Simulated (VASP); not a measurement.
# C (P2_1) in VASP: single point with PBE

Aim: the single point of C with PBE.

Everything below comes from runs of VASP 6.6.1. Logs are shortened: lines on timing, memory, paths and dates and some standing lists are left out, and cuts for length are marked.

## (1) The cell of the first run

Symmetry: P2_1, No. 4, monoclinic system. The conventional cell has a = 2.518 Å, b = 8.305 Å, c = 2.518 Å, α = 90.00°, β = 120.00°, γ = 90.00°. Within 2.0 Å of C (site symmetry 1) lie 4 C at 1.52 to 1.56 Å. Within 2.0 Å of C (site symmetry 1) lie 4 C at 1.52 to 1.57 Å. C (site symmetry 1) has 4 C at 1.52 to 1.59 Å within 2.0 Å. C (site symmetry 1) has 4 C at 1.52 to 1.59 Å within 2.0 Å.

## (2) Single point, PBE (atoms displaced along several vibrational modes)

The input, INCAR:

```
SYSTEM = C
ALGO = Normal
EDIFF = 1E-6
ENCUT = 600
GGA = PE
GGA_COMPAT = .FALSE.
ISIF = 2
ISMEAR = 0
LASPH = .TRUE.
LCHARG = .FALSE.
LREAL = .FALSE.
LWAVE = .FALSE.
NBANDS = 26
NELM = 120
PREC = Accurate
SIGMA = 0.05
```

The input, KPOINTS:

```
k-points
0
G
  12 12 4
  0 0 0
```

The input, POSCAR:

```
C
1.0
    2.5180642186      0.0000000000      0.0000000000
   -1.2590321093      2.1807075817      0.0000000000
    0.0000000000      0.0000000000      8.3046919353
C
8
Direct
   -0.0726640051     -0.0531937436      0.0929732494
    0.0726640051      0.0531937436      0.5929732494
    0.0726640051      0.0531937436      0.4070267506
   -0.0726640051     -0.0531937436      0.9070267506
    0.2738309736      0.6231079162      0.1555299995
    0.7261690264      0.3768920838      0.6555299995
    0.3928356931      0.7102254172      0.3444700005
    0.6071643069      0.2897745828      0.8444700005
```

Potentials or basis: VASP PAW PBE potentials, release 64 (C).

Command:

```console
> cat potpaw_PBE.64/C/POTCAR > POTCAR
> mpirun -np 1 vasp_std > vasp.out
```

OUTCAR:

```text
SYSTEM = C
   EDIFF = 1E-6
   ENCUT = 600
   GGA = PE
   ISIF = 2
   ISMEAR = 0
   LASPH = .TRUE.
   LREAL = .FALSE.
   NELM = 120
   PREC = Accurate

 ion  position               nearest neighbor table
   1  0.927  0.947  0.093-   5 1.52   4 1.54   5 1.55   5 1.56
   2  0.073  0.053  0.593-   6 1.52   3 1.54   6 1.55   6 1.56
   3  0.073  0.053  0.407-   7 1.52   7 1.54   2 1.54   7 1.57
   4  0.927  0.947  0.907-   8 1.52   8 1.54   1 1.54   8 1.57
   5  0.274  0.623  0.156-   1 1.52   1 1.55   1 1.56   7 1.59
   6  0.726  0.377  0.656-   2 1.52   2 1.55   2 1.56   8 1.59
   7  0.393  0.710  0.344-   3 1.52   3 1.54   3 1.57   5 1.59
   8  0.607  0.290  0.844-   4 1.52   4 1.54   4 1.57   6 1.59

  LATTYP: Found a hexagonal cell.
 ALAT       =     2.5180642186
 C/A-ratio  =     3.2980461237

  Lattice vectors:

 A1 = (   2.5180642186,   0.0000000000,   0.0000000000)
 A2 = (  -1.2590321093,   2.1807075817,   0.0000000000)
 A3 = (   0.0000000000,   0.0000000000,   8.3046919353)

Analysis of symmetry for initial positions (statically):
=====================================================================
 Subroutine PRICEL returns:
 Original cell was already a primitive cell.

 Routine SETGRP: Setting up the symmetry group for a
 hexagonal supercell.

 Subroutine GETGRP returns: Found  2 space group operations
 (whereof  1 operations were pure point group operations)
 out of a pool of 24 trial point group operations.

The static configuration has the point symmetry C_1 .
 The point group associated with its full space group is C_2 .

Analysis of symmetry for dynamics (positions and initial velocities):
=====================================================================
 Subroutine PRICEL returns:
 Original cell was already a primitive cell.

 Routine SETGRP: Setting up the symmetry group for a
 hexagonal supercell.

 Subroutine GETGRP returns: Found  2 space group operations
 (whereof  1 operations were pure point group operations)
 out of a pool of 24 trial point group operations.

The dynamic configuration has the point symmetry C_1 .
 The point group associated with its full space group is C_2 .

 Subroutine INISYM returns: Found  2 space group operations
 (whereof  1 operations are pure point group operations),
 and found     1 'primitive' translations

----------------------------------------------------------------------------------------

                                     Primitive cell

  volume of cell :      45.6024

  direct lattice vectors                    reciprocal lattice vectors
     2.518064219  0.000000000  0.000000000     0.397130459  0.229283378  0.000000000
    -1.259032109  2.180707582  0.000000000     0.000000000  0.458566755  0.000000000
     0.000000000  0.000000000  8.304691935     0.000000000  0.000000000  0.120413859

  length of vectors
     2.518064219  2.518064219  8.304691935     0.458566755  0.458566755  0.120413859

  position of ions in fractional coordinates (direct lattice)
     0.927335995  0.946806256  0.092973249
     0.072664005  0.053193744  0.592973249
     0.072664005  0.053193744  0.407026751
     0.927335995  0.946806256  0.907026751
     0.273830974  0.623107916  0.155529999
     0.726169026  0.376892084  0.655529999
     0.392835693  0.710225417  0.344470001
     0.607164307  0.289774583  0.844470001

  ion indices of the primitive-cell ions
   primitive index   ion index
                 1           1
                 2           2
                 3           3
                 4           4
                 5           5
                 6           6
                 7           7
                 8           8

----------------------------------------------------------------------------------------

 KPOINTS: k-points

Automatic generation of k-mesh.
 Grid dimensions read from file:
 generate k-points for:   12   12    4

 Generating k-lattice:

  Cartesian coordinates                     Fractional coordinates (reciprocal lattice)
     0.033094205  0.019106948  0.000000000     0.083333333  0.000000000  0.000000000
     0.000000000  0.038213896  0.000000000     0.000000000  0.083333333  0.000000000
     0.000000000  0.000000000  0.030103465     0.000000000  0.000000000  0.250000000

  Length of vectors
     0.038213896  0.038213896  0.030103465

  Shift w.r.t. Gamma in fractional coordinates (k-lattice)
     0.000000000  0.000000000  0.000000000

 Subroutine IBZKPT returns following result:
 ===========================================

 Found    222 irreducible k-points:

 Following reciprocal coordinates:
            Coordinates               Weight
  0.000000  0.000000  0.000000      1.000000
  0.083333 -0.000000  0.000000      2.000000
  0.000000  0.083333  0.000000      2.000000
 -0.083333  0.083333  0.000000      2.000000
  0.166667 -0.000000  0.000000      2.000000
  0.000000  0.166667  0.000000      2.000000
[... 16 lines left out ...]
  0.166667  0.083333  0.000000      2.000000
 -0.083333  0.250000  0.000000      2.000000
 [... further k-points ...]
   k-points           NKPTS =    222   k-points in BZ     NKDIM =    222   number of bands    NBANDS=     26
   number of dos      NEDOS =    301   number of ions     NIONS =      8
   total plane-waves  NPLWV =  28000
   dimension x,y,z NGX =    20 NGY =   20 NGZ =   70
   dimension x,y,z NGXF=    40 NGYF=   40 NGZF=  140
   ions per type =               8
   NGX,Y,Z   is equivalent  to a cutoff of  13.20, 13.20, 14.01 a.u.
   NGXF,Y,Z  is equivalent  to a cutoff of  26.41, 26.41, 28.03 a.u.
 SYSTEM =  C
   PREC   = accura    normal or accurate (medium, high low for compatibility)
   ISTART =      0    job   : 0-new  1-cont  2-samecut
   ICHARG =      2    charge: 1-file 2-atom 10-const
   ISPIN  =      1    spin polarized calculation?
   LNONCOLLINEAR =      F non collinear calculations
   LSORBIT =      F    spin-orbit coupling
   LASPH  =      T    aspherical Exc in radial PAW
   ENCUT  =  600.0 eV  44.10 Ry    6.64 a.u.   5.03  5.03 16.59*2*pi/ulx,y,z
   NELM   =    120;   NELMIN=  2; NELMDL= -5     # of ELM steps
   EDIFF  = 0.1E-05   stopping-criterion for ELM
   LREAL  =      F    real-space projection
   EDIFFG = 0.1E-04   stopping-criterion for IOM
   NSW    =      0    number of steps for IOM
   IBRION =     -1    ionic relax: 0-MD 1-quasi-New 2-CG
   NFREE  =      0    steps in history (QN), initial steepest desc. (CG)
   ISIF   =      2    stress and relaxation
   ISYM   =      2    0-nonsym 1-usesym 2-fastsym
   POTIM  = 0.5000    time-step for ionic-motion
   TEBEG  =    0.0;   TEEND  =   0.0 temperature during run
   PSTRESS=    0.0 pullay stress
   NELECT =      32.0000    total number of electrons
   NUPDOWN=      -1.0000    fix difference up-down
   EMIN   =  10.00;   EMAX   =-10.00  energy-range for DOS
   EFERMI =   0.00;   METHOD = LEGACY
   ISMEAR =     0;   SIGMA  =   0.05  broadening in eV -4-tet -1-fermi 0-gaus
   EFERMI_NEDOS =   21; number of points for ismear=-14 and -15
   IALGO  =     38    algorithm
   IMIX   =      4    mixing-type and parameters
     AMIX     =   0.40;   BMIX     =  1.00
     AMIX_MAG =   1.60;   BMIX_MAG =  1.00
  volume/ion in A,a.u.               =       5.70        38.47
  Fermi-wavevector in a.u.,A,eV,Ry     =   1.454774  2.749124 28.794932  2.116368
  Thomas-Fermi vector in A             =   2.571886
   LORBIT       =      0    0 simple, 1 ext, 2 COOP (PROOUT), +10 PAW based schemes
   GGA     = PE    functional components
   LHFCALC =     F    Hartree Fock is set to
   AEXX    =    0.0000 exact exchange contribution
   IVDW    =     0    specifies the selected vdW correction
   LEPSILON=     F    determine dielectric tensor
   LRPA    =     F    only Hartree local field effects (RPA)
 non-spin polarized calculation
 Gauss-broadening in eV      SIGMA  =   0.05
  energy-cutoff  :      600.00
  volume of cell :       45.60
 maximum number of plane-waves:      1548
   NGX =  9   NGY =  9   NGZ = 33

 number of electron      31.9999997 magnetization

 Free energy of the ion-electron system (eV)
  ---------------------------------------------------
  ext. energy  EPLUGINS =         0.00000000
  ---------------------------------------------------
  free energy    TOTEN  =       -72.08474234 eV

  energy without entropy =      -72.08474234  energy(sigma->0) =      -72.08474234

 E-fermi :  10.0238     XC(G=0): -13.2365

 val. band max:        9.8085481419   @ k =   0.0000   0.0000   0.0000
 cond. band min:      14.1968404423   @ k =   0.4167  -0.0000   0.0000
 fundamental gap:      4.3882923005
 Fermi energy:        10.0238423096

 k-point     1 :       0.0000    0.0000    0.0000
  band No.  band energies     occupation
      1     -11.7638      2.00000
      2     -10.1384      2.00000
      3     -10.0102      2.00000
      4      -6.1367      2.00000
      5      -3.6174      2.00000
      6       2.9442      2.00000
[... 18 lines left out ...]
     25      17.9316      0.00000
     26      18.4618      0.00000

 k-point     2 :       0.0833   -0.0000    0.0000
  band No.  band energies     occupation
      1     -11.5925      2.00000
      2      -9.9698      2.00000
      3      -9.8420      2.00000
      4      -5.9841      2.00000
      5      -3.4580      2.00000
      6       3.0288      2.00000
[... 18 lines left out ...]
     25      18.4060      0.00000
     26      18.8538      0.00000

 k-point     3 :       0.0000    0.0833    0.0000
  band No.  band energies     occupation
      1     -11.5925      2.00000
      2      -9.9698      2.00000
      3      -9.8421      2.00000
      4      -5.9840      2.00000
      5      -3.4582      2.00000
      6       3.0287      2.00000
[... 572 lines left out ...]
 k-point    23 :       0.1667    0.0833    0.0000
  band No.  band energies     occupation
      1     -10.5717      2.00000
      2      -8.9668      2.00000
      3      -8.8419      2.00000
      4      -5.0767      2.00000
      5      -2.5505      2.00000
      6       2.7405      2.00000
[... 18 lines left out ...]
     25      19.8342      0.00000
     26      20.5920      0.00000

 k-point    24 :      -0.0833    0.2500    0.0000
  band No.  band energies     occupation
      1     -10.5720      2.00000
      2      -8.9663      2.00000
      3      -8.8428      2.00000
      4      -5.0755      2.00000
      5      -2.5549      2.00000
      6       2.7505      2.00000
[... 18 lines left out ...]
     25      19.6792      0.00000
     26      20.4251      0.00000

 [... further k-points ...]

------------------------ aborting loop because EDIFF is reached ----------------------------------------

  FORCE on cell =-STRESS in cart. coord.  units (eV):
  Direction    XX          YY          ZZ          XY          YZ          ZX
  --------------------------------------------------------------------------------------
  -------------------------------------------------------------------------------------
  Total       -0.1061129     -0.0903853      0.4245751     -0.4836244      0.0000000      0.0000000
  in kB       -3.7281311     -3.1755615     14.9168566    -16.9914739      0.0000000      0.0000000
  external PRESSURE =       2.6710547 kB  Pullay stress =       0.0000000 kB

 VOLUME and BASIS-vectors are now :
 -----------------------------------------------------------------------------
  energy-cutoff  :      600.00
  volume of cell :       45.60
      direct lattice vectors                 reciprocal lattice vectors
     2.518064219  0.000000000  0.000000000     0.397130459  0.229283378  0.000000000
    -1.259032109  2.180707582  0.000000000     0.000000000  0.458566755  0.000000000
     0.000000000  0.000000000  8.304691935     0.000000000  0.000000000  0.120413859

 POSITION                                       TOTAL-FORCE (eV/Angst)
 -----------------------------------------------------------------------------------
      1.14303      2.06471      0.77211         0.868497      0.790504     -0.001081
      0.11600      0.11600      4.92446        -0.868497     -0.790504     -0.001081
      0.11600      0.11600      3.38023        -0.711498     -0.789607     -0.005123
      1.14303      2.06471      7.53258         0.711498      0.789607     -0.005123
     -0.09499      1.35882      1.29163         0.517870      0.624683      0.036501
      1.35402      0.82189      5.44397        -0.517870     -0.624683      0.036501
      0.09499      1.54879      2.86072        -0.731053     -0.624890     -0.030296
      1.16404      0.63191      7.01306         0.731053      0.624890     -0.030296
 -----------------------------------------------------------------------------------
    total drift:                                0.000000      0.000000      0.000091

  FREE ENERGIE OF THE ION-ELECTRON SYSTEM (eV)
  ---------------------------------------------------
  free  energy   TOTEN  =       -72.0847423432 eV

  energy  without entropy=      -72.0847423432  energy(sigma->0) =      -72.08474234
```

It took 5.4 min on 1 thread of Oxide Virtual Turin-like, shared host; peak memory 0.29 GiB.

Results:

| Quantity | Value |
| --- | --- |
| Free energy | -72.0847 eV |
| Pressure | 0.3 GPa |
| Largest force | 1.174 eV/Å |
| Band gap on the k mesh | 4.39 eV (least direct gap 5.28 eV) |

Forces on the atoms (eV/Å):
```
C    0.868  0.791 -0.001
C   -0.868 -0.791 -0.001
C   -0.711 -0.790 -0.005
C    0.711  0.790 -0.005
C    0.518  0.625  0.037
C   -0.518 -0.625  0.037
C   -0.731 -0.625 -0.030
C    0.731  0.625 -0.030
```

Levels at points of the mesh, in eV from the valence-band top:
```
           k point  band 13  band 14  band 15  band 16  band 17  band 18  band 19  band 20
(0.00, 0.00, 0.00)    -1.39    -0.22    -0.06     0.00     5.28     5.31     5.34     6.97
(0.50, 0.00, 0.00)    -4.83    -4.31    -3.48    -3.00     4.53     4.87     5.82     5.97
(0.00, 0.50, 0.00)    -4.81    -4.48    -3.45    -3.06     4.68     5.13     6.00     6.04
(0.50, 0.50, 0.00)    -4.76    -4.64    -3.43    -3.14     4.82     5.48     5.77     6.27
(0.00, 0.00, 0.50)    -0.71    -0.71    -0.64    -0.64     5.97     5.97     6.02     6.02
(0.50, 0.00, 0.50)    -4.49    -4.49    -3.67    -3.67     4.84     4.84     6.14     6.14
(0.00, 0.50, 0.50)    -4.61    -4.61    -3.65    -3.65     4.99     4.99     6.46     6.46
(0.50, 0.50, 0.50)    -4.72    -4.72    -3.65    -3.65     5.12     5.12     6.84     6.84
```

Caveat: the cell differs from its parent crystal (atoms displaced along several vibrational modes); forces of over 1 eV/Å act on the atoms, so gaps and moduli don't describe the material at rest. A k mesh can miss the band edges.
